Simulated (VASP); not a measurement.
# InSe in VASP: notebook

Runs on InSe. Level: LDA. Tasks: single point.

Everything below comes from runs of VASP 6.6.1. Logs are shortened: lines on timing, memory, paths and dates and some standing lists are left out, and cuts for length are marked.

## (1) The cell of the first run

The cell holds a slab with vacuum, 8 atoms: a = 3.973 Å, b = 3.973 Å, c = 28.408 Å, α = 90.00°, β = 90.00°, γ = 120.00°.

## (2) Single point, LDA

INCAR

```
SYSTEM = InSe
PREC     = Accurate       ! precision mode
ENCUT    = 520            ! plane-wave cutoff, eV
EDIFF    = 1E-6           ! SCF threshold, eV
ISMEAR   = 0              ! smearing method
SIGMA    = 0.05           ! smearing width, eV
LREAL    = .False.        ! projectors in reciprocal space
LASPH    = .True.         ! aspherical terms in the spheres
NELM     = 80             ! most SCF steps
ALGO     = Normal         ! electronic algorithm
ISIF     = 2              ! what is computed and relaxed
LWAVE    = .False.        ! write WAVECAR
LCHARG   = .False.        ! write CHGCAR
LDIPOL   = .True.       
IDIPOL   = 3            
DIPOL    = 0.5 0.5 0.500
NBANDS   = 48             ! bands
```

KPOINTS

```
Automatic mesh
0
Gamma
  9 9 1
  0 0 0
```

POSCAR

```
InSe
1.0
    3.9732776036      0.0000000000      0.0000000000
   -1.9866388018      3.4409593410      0.0000000000
    0.0000000000      0.0000000000     28.4083337189
Se In
4 4
Direct
    0.0000000000      0.0000000000      0.2640070366
    0.0000000000      0.0000000000      0.4497449051
    0.6666666667      0.3333333333      0.5502550949
    0.6666666667      0.3333333333      0.7359929634
    0.6666666667      0.3333333333      0.3085808055
    0.6666666667      0.3333333333      0.4051086875
    0.3333333333      0.6666666667      0.5948288638
    0.3333333333      0.6666666667      0.6913567458
```

Potentials or basis: VASP PAW LDA potentials, release 64 (Se, In_d).

The run is started by

```sh
$ cat potpaw_LDA.64/Se/POTCAR potpaw_LDA.64/In_d/POTCAR > POTCAR
$ mpirun -np 1 vasp_std > vasp.out
```

OUTCAR:

```text
SYSTEM = InSe
   PREC = Accurate
   ENCUT = 520
   EDIFF = 1E-6
   ISMEAR = 0
   LREAL = .False.
   LASPH = .True.
   NELM = 80
   ISIF = 2

 ion  position               nearest neighbor table
   1  0.000  0.000  0.264-   5 2.62   5 2.62   5 2.62
   2  0.000  0.000  0.450-   6 2.62   6 2.62   6 2.62
   3  0.667  0.333  0.550-   7 2.62   7 2.62   7 2.62
   4  0.667  0.333  0.736-   8 2.62   8 2.62   8 2.62
   5  0.667  0.333  0.309-   1 2.62   1 2.62   1 2.62   6 2.74
   6  0.667  0.333  0.405-   2 2.62   2 2.62   2 2.62   5 2.74
   7  0.333  0.667  0.595-   3 2.62   3 2.62   3 2.62   8 2.74
   8  0.333  0.667  0.691-   4 2.62   4 2.62   4 2.62   7 2.74

  LATTYP: Found a hexagonal cell.
 ALAT       =     3.9732776036
 C/A-ratio  =     7.1498487025

  Lattice vectors:

 A1 = (   3.9732776036,   0.0000000000,   0.0000000000)
 A2 = (  -1.9866388018,   3.4409593410,   0.0000000000)
 A3 = (   0.0000000000,   0.0000000000,  28.4083337189)

Analysis of symmetry for initial positions (statically):
=====================================================================
 Subroutine PRICEL returns:
 Original cell was already a primitive cell.

 Routine SETGRP: Setting up the symmetry group for a
 hexagonal supercell.

 Subroutine GETGRP returns: Found  6 space group operations
 (whereof  6 operations were pure point group operations)
 out of a pool of 24 trial point group operations.

The static configuration has the point symmetry C_3v.

Analysis of symmetry for dynamics (positions and initial velocities):
=====================================================================
 Subroutine PRICEL returns:
 Original cell was already a primitive cell.

 Routine SETGRP: Setting up the symmetry group for a
 hexagonal supercell.

 Subroutine GETGRP returns: Found  6 space group operations
 (whereof  6 operations were pure point group operations)
 out of a pool of 24 trial point group operations.

The dynamic configuration has the point symmetry C_3v.

 Subroutine INISYM returns: Found  6 space group operations
 (whereof  6 operations are pure point group operations),
 and found     1 'primitive' translations

----------------------------------------------------------------------------------------

                                     Primitive cell

  volume of cell :     388.3955

  direct lattice vectors                    reciprocal lattice vectors
     3.973277604  0.000000000  0.000000000     0.251681382  0.145308314  0.000000000
    -1.986638802  3.440959341  0.000000000     0.000000000  0.290616628  0.000000000
     0.000000000  0.000000000 28.408333719     0.000000000  0.000000000  0.035200938

  length of vectors
     3.973277604  3.973277604 28.408333719     0.290616628  0.290616628  0.035200938

  position of ions in fractional coordinates (direct lattice)
     0.000000000  0.000000000  0.264007037
     0.000000000  0.000000000  0.449744905
     0.666666667  0.333333333  0.550255095
     0.666666667  0.333333333  0.735992963
     0.666666667  0.333333333  0.308580806
     0.666666667  0.333333333  0.405108687
     0.333333333  0.666666667  0.594828864
     0.333333333  0.666666667  0.691356746

  ion indices of the primitive-cell ions
   primitive index   ion index
                 1           1
                 2           2
                 3           3
                 4           4
                 5           5
                 6           6
                 7           7
                 8           8

----------------------------------------------------------------------------------------

 KPOINTS: Automatic mesh

Automatic generation of k-mesh.
 Grid dimensions read from file:
 generate k-points for:    9    9    1

 Generating k-lattice:

  Cartesian coordinates                     Fractional coordinates (reciprocal lattice)
     0.027964598  0.016145368  0.000000000     0.111111111 -0.000000000  0.000000000
     0.000000000  0.032290736  0.000000000     0.000000000  0.111111111  0.000000000
     0.000000000  0.000000000  0.035200938     0.000000000  0.000000000  1.000000000

  Length of vectors
     0.032290736  0.032290736  0.035200938

  Shift w.r.t. Gamma in fractional coordinates (k-lattice)
     0.000000000  0.000000000  0.000000000

 Subroutine IBZKPT returns following result:
 ===========================================

 Found     12 irreducible k-points:

 Following reciprocal coordinates:
            Coordinates               Weight
  0.000000  0.000000  0.000000      1.000000
  0.111111  0.000000  0.000000      6.000000
  0.222222  0.000000  0.000000      6.000000
  0.333333  0.000000  0.000000      6.000000
  0.444444  0.000000  0.000000      6.000000
  0.111111  0.111111  0.000000      6.000000
  0.222222  0.111111  0.000000     12.000000
  0.333333  0.111111  0.000000     12.000000
  0.444444  0.111111  0.000000      6.000000
  0.222222  0.222222  0.000000      6.000000
  0.333333  0.222222  0.000000     12.000000
  0.333333  0.333333  0.000000      2.000000
   k-points           NKPTS =     12   k-points in BZ     NKDIM =     12   number of bands    NBANDS=     48
   number of dos      NEDOS =    301   number of ions     NIONS =      8
   total plane-waves  NPLWV = 194400
   dimension x,y,z NGX =    30 NGY =   30 NGZ =  216
   dimension x,y,z NGXF=    60 NGYF=   60 NGZF=  432
   ions per type =               4   4
   NGX,Y,Z   is equivalent  to a cutoff of  12.55, 12.55, 12.64 a.u.
   NGXF,Y,Z  is equivalent  to a cutoff of  25.10, 25.10, 25.28 a.u.
 SYSTEM =  InSe
   PREC   = accura    normal or accurate (medium, high low for compatibility)
   ISTART =      0    job   : 0-new  1-cont  2-samecut
   ICHARG =      2    charge: 1-file 2-atom 10-const
   ISPIN  =      1    spin polarized calculation?
   LNONCOLLINEAR =      F non collinear calculations
   LSORBIT =      F    spin-orbit coupling
   LASPH  =      T    aspherical Exc in radial PAW
   ENCUT  =  520.0 eV  38.22 Ry    6.18 a.u.   7.39  7.39 52.82*2*pi/ulx,y,z
   NELM   =     80;   NELMIN=  2; NELMDL= -5     # of ELM steps
   EDIFF  = 0.1E-05   stopping-criterion for ELM
   LREAL  =      F    real-space projection
   EDIFFG = 0.1E-04   stopping-criterion for IOM
   NSW    =      0    number of steps for IOM
   IBRION =     -1    ionic relax: 0-MD 1-quasi-New 2-CG
   NFREE  =      0    steps in history (QN), initial steepest desc. (CG)
   ISIF   =      2    stress and relaxation
   ISYM   =      2    0-nonsym 1-usesym 2-fastsym
   POTIM  = 0.5000    time-step for ionic-motion
   TEBEG  =    0.0;   TEEND  =   0.0 temperature during run
   PSTRESS=    0.0 pullay stress
   NELECT =      76.0000    total number of electrons
   NUPDOWN=      -1.0000    fix difference up-down
   EMIN   =  10.00;   EMAX   =-10.00  energy-range for DOS
   EFERMI =   0.00;   METHOD = LEGACY
   ISMEAR =     0;   SIGMA  =   0.05  broadening in eV -4-tet -1-fermi 0-gaus
   EFERMI_NEDOS =   21; number of points for ismear=-14 and -15
   IALGO  =     38    algorithm
   IMIX   =      4    mixing-type and parameters
     AMIX     =   0.40;   BMIX     =  1.00
     AMIX_MAG =   1.60;   BMIX_MAG =  1.00
  volume/ion in A,a.u.               =      48.55       327.63
  Fermi-wavevector in a.u.,A,eV,Ry     =   0.950433  1.796057 12.290442  0.903322
  Thomas-Fermi vector in A             =   2.078809
   LORBIT       =      0    0 simple, 1 ext, 2 COOP (PROOUT), +10 PAW based schemes
   GGA     = CA    functional components
   LHFCALC =     F    Hartree Fock is set to
   AEXX    =    0.0000 exact exchange contribution
   IVDW    =     0    specifies the selected vdW correction
   LEPSILON=     F    determine dielectric tensor
   LRPA    =     F    only Hartree local field effects (RPA)
 non-spin polarized calculation
 Gauss-broadening in eV      SIGMA  =   0.05
  energy-cutoff  :      520.00
  volume of cell :      388.40
 maximum number of plane-waves:     10539
 NGX is ok and might be reduce to    30

 number of electron      75.9999978 magnetization

 dipolmoment           0.000000      0.000000      0.001085 electrons x Angstroem

 Free energy of the ion-electron system (eV)
  ---------------------------------------------------
  ext. energy  EPLUGINS =         0.00000000
  ---------------------------------------------------
  free energy    TOTEN  =       -33.20154120 eV

  energy without entropy =      -33.20154120  energy(sigma->0) =      -33.20154120

 E-fermi :   0.1188     XC(G=0):  -5.8143

 val. band max:       -0.1360024984   @ k =   0.1111   0.0000   0.0000
 cond. band min:       0.8343503368   @ k =   0.0000   0.0000   0.0000
 fundamental gap:      0.9703528352
 Fermi energy:         0.1188067980

 k-point     1 :       0.0000    0.0000    0.0000
  band No.  band energies     occupation
      1     -14.6190      2.00000
      2     -14.6036      2.00000
      3     -14.3992      2.00000
      4     -14.3992      2.00000
      5     -14.3836      2.00000
      6     -14.3836      2.00000
[... 40 lines left out ...]
     47       5.1569      0.00000
     48       5.2185      0.00000

 k-point     2 :       0.1111    0.0000    0.0000
  band No.  band energies     occupation
      1     -14.6196      2.00000
      2     -14.6043      2.00000
      3     -14.4541      2.00000
      4     -14.4371      2.00000
      5     -14.3974      2.00000
      6     -14.3819      2.00000
[... 40 lines left out ...]
     47       5.0502      0.00000
     48       5.1891      0.00000

 k-point     3 :       0.2222    0.0000    0.0000
  band No.  band energies     occupation
      1     -14.6430      2.00000
      2     -14.6270      2.00000
      3     -14.5348      2.00000
      4     -14.5171      2.00000
      5     -14.4900      2.00000
      6     -14.4710      2.00000
[... 448 lines left out ...]
     47       5.2152      0.00000
     48       5.3647      0.00000

 k-point    12 :       0.3333    0.3333    0.0000
  band No.  band energies     occupation
      1     -14.7623      2.00000
      2     -14.7477      2.00000
      3     -14.6568      2.00000
      4     -14.6411      2.00000
      5     -14.5473      2.00000
      6     -14.5317      2.00000
[... 40 lines left out ...]
     47       5.9743      0.00000
     48       6.0052      0.00000

------------------------ aborting loop because EDIFF is reached ----------------------------------------

 vacuum level on the upper side and lower side of the slab       (xc-potential included)        -0.151        -0.166

  FORCE on cell =-STRESS in cart. coord.  units (eV):
  Direction    XX          YY          ZZ          XY          YZ          ZX
  --------------------------------------------------------------------------------------
  -------------------------------------------------------------------------------------
  Total       -0.2274497     -0.2274497      0.0736145      0.0000000      0.0000000      0.0000000
  in kB       -0.9382568     -0.9382568      0.3036685      0.0000000      0.0000000      0.0000000
  external PRESSURE =      -0.5242817 kB  Pullay stress =       0.0000000 kB

 VOLUME and BASIS-vectors are now :
 -----------------------------------------------------------------------------
  energy-cutoff  :      520.00
  volume of cell :      388.40
      direct lattice vectors                 reciprocal lattice vectors
     3.973277604  0.000000000  0.000000000     0.251681382  0.145308314  0.000000000
    -1.986638802  3.440959341  0.000000000     0.000000000  0.290616628  0.000000000
     0.000000000  0.000000000 28.408333719     0.000000000  0.000000000  0.035200938

 POSITION                                       TOTAL-FORCE (eV/Angst)
 -----------------------------------------------------------------------------------
      0.00000      0.00000      7.50000         0.000000     -0.000000     -0.005952
      0.00000      0.00000     12.77650         0.000000     -0.000000      0.027217
      1.98664      1.14699     15.63183        -0.000000      0.000000     -0.030579
      1.98664      1.14699     20.90833         0.000000     -0.000000     -0.005936
      1.98664      1.14699      8.76627         0.000000     -0.000000     -0.001329
      1.98664      1.14699     11.50846        -0.000000     -0.000000     -0.022622
     -0.00000      2.29397     16.89810         0.000000     -0.000000      0.027430
     -0.00000      2.29397     19.64029         0.000000      0.000000      0.011771
 -----------------------------------------------------------------------------------
    total drift:                               -0.000001      0.000000     -0.000049

  FREE ENERGIE OF THE ION-ELECTRON SYSTEM (eV)
  ---------------------------------------------------
  free  energy   TOTEN  =       -33.2015412045 eV

  energy  without entropy=      -33.2015412045  energy(sigma->0) =      -33.20154120

 vacuum level on the upper side and lower side of the slab         5.507         5.492
```

Run time: 8.9 min. Hardware: 1 thread of Intel Xeon (Emerald Rapids), shared host; peak memory 0.44 GiB.

Results:

```
Free energy            : -33.2015 eV
Largest force          : 0.031 eV/Å
Band gap on the k mesh : 0.97 eV (least direct gap 1.07 eV)
```

Forces in eV/Å, atoms in the order of the input:
```
Se   0.000  0.000 -0.006
Se   0.000  0.000  0.027
Se   0.000  0.000 -0.031
Se   0.000  0.000 -0.006
In   0.000  0.000 -0.001
In   0.000  0.000 -0.023
In   0.000  0.000  0.027
In   0.000  0.000  0.012
```

Caveat: spin-orbit coupling is left out, which moves the levels of the heavy elements.

(Continued in part 2 of 2.)
